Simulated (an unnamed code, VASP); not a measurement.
LaSc: VASP beside the unnamed code

File POSCAR:

```
LaSc
1.0
    3.9480417122      0.0000000000      0.0000000000
    0.0000000000      3.9480417122      0.0000000000
    0.0000000000      0.0000000000      3.9480417122
La Sc
1 1
Direct
    0.0000000000      0.0000000000      0.0000000000
    0.5000000000      0.5000000000      0.5000000000
```

Contents of INCAR.step1:

```
PREC     = Accurate       # precision mode
ENCUT    = 520            # plane-wave cutoff, eV
ISMEAR   = 0              # smearing method
SIGMA    = 0.1            # smearing width, eV
LREAL    = F              # projectors in reciprocal space
LASPH    = T              # aspherical terms in the spheres
NELM     = 100            # most SCF steps
NBANDS   = 18             # bands
GGA      = PE             # functional
ALGO     = Normal         # electronic algorithm
EDIFF    = 1E-4           # SCF threshold, eV
LWAVE    = T              # write WAVECAR
LCHARG   = F              # write CHGCAR
```

INCAR.step2

```
PREC     = Accurate       # precision mode
ENCUT    = 520            # plane-wave cutoff, eV
EDIFF    = 1E-6           # SCF threshold, eV
ISMEAR   = 0              # smearing method
SIGMA    = 0.1            # smearing width, eV
LREAL    = F              # projectors in reciprocal space
LASPH    = T              # aspherical terms in the spheres
NELM     = 100            # most SCF steps
ALGO     = Normal         # electronic algorithm
ISIF     = 2              # what is computed and relaxed
LWAVE    = F              # write WAVECAR
LCHARG   = F              # write CHGCAR
METAGGA  = R2SCAN         # meta-GGA
LMIXTAU  = T            
NBANDS   = 18             # bands
ISTART   = 1
```

File KPOINTS:

```
Automatic mesh
0
Gamma
  14 14 14
```

Input for the unnamed code:

```yaml
crystal:
  lattice:
    - [3.9480417122, 0.0, 0.0]
    - [0.0, 3.9480417122, 0.0]
    - [0.0, 0.0, 3.9480417122]
  atoms:
    - { symbol: La, position: [0.0, 0.0, 0.0] }
    - { symbol: Sc, position: [0.5, 0.5, 0.5] }
basis:
  ecutwfc: 500
kpoints:
  mp_grid: { grid: [14, 14, 14] }
  band_path:
    path:
      - [[0.0, 0.0, 0.0], [0.0, 0.5, 0.0], [0.5, 0.5, 0.0], [0.0, 0.0, 0.0], [0.5, 0.5, 0.5], [0.0, 0.5, 0.0]]
      - [[0.5, 0.5, 0.5], [0.5, 0.5, 0.0]]
    npoints: 14
hamiltonian:
  xc: r2scan
scf:
  occupations: { method: gaussian, width: 0.1 }
  n_extra_bands: 6
output:
  forces: true
  stress: true
  eigenvalues: true
  populations: true
  dos: { projected: true, de: 0.02, nscf_kmesh: { grid: [17, 17, 17] } }
  bader: true
  write_density: true
  write_potential: true
  elf: true
  volumetric_format: npy
```

Alike in both runs: task single point; functional r2SCAN; k mesh 14 × 14 × 14; occupations gaussian, width 0.1 eV; no spin polarisation.

|  | VASP | unnamed code |
| --- | --- | --- |
| version | VASP 6.6.1 | unnamed code |
| potentials or method | VASP PAW PBE potentials, release 64 (La, Sc_sv) | scalar-relativistic, plane waves, PAW |
| plane-wave cutoff (eV) | 520 | 500 |
| valence electrons in the cell | 22 | 22 |

The unnamed code gave:

```
gap on the k mesh at the Fermi level (eV) : none
pressure (GPa)                            : 0.2
```

**Question.** What did VASP give for the same quantities?

**Answer.** gap on the k mesh at the Fermi level (eV): none; pressure (GPa): 0.3.

VASP's potentials were made for PBE, not for r2SCAN. A gap of «none» marks a metal or a gap that the smearing closes. With one functional, cell and mesh, what is left measures potentials, basis and numerics.

Neither program's run includes spin-orbit coupling.

Cost of the runs:

- unnamed code: 34 s of wall time on 1 thread of an Intel Xeon Platinum 8375C (Ice Lake), started by `dft run input.yaml --threads 1 --pin off --max-ram 2048MiB --backend cpu --events-out ev --progress --plain --runs-dir out`.

Each time is that of a single run on a host shared with other jobs, which can slow it. A run may also have computed things that aren't shown. The unnamed code was a development build.
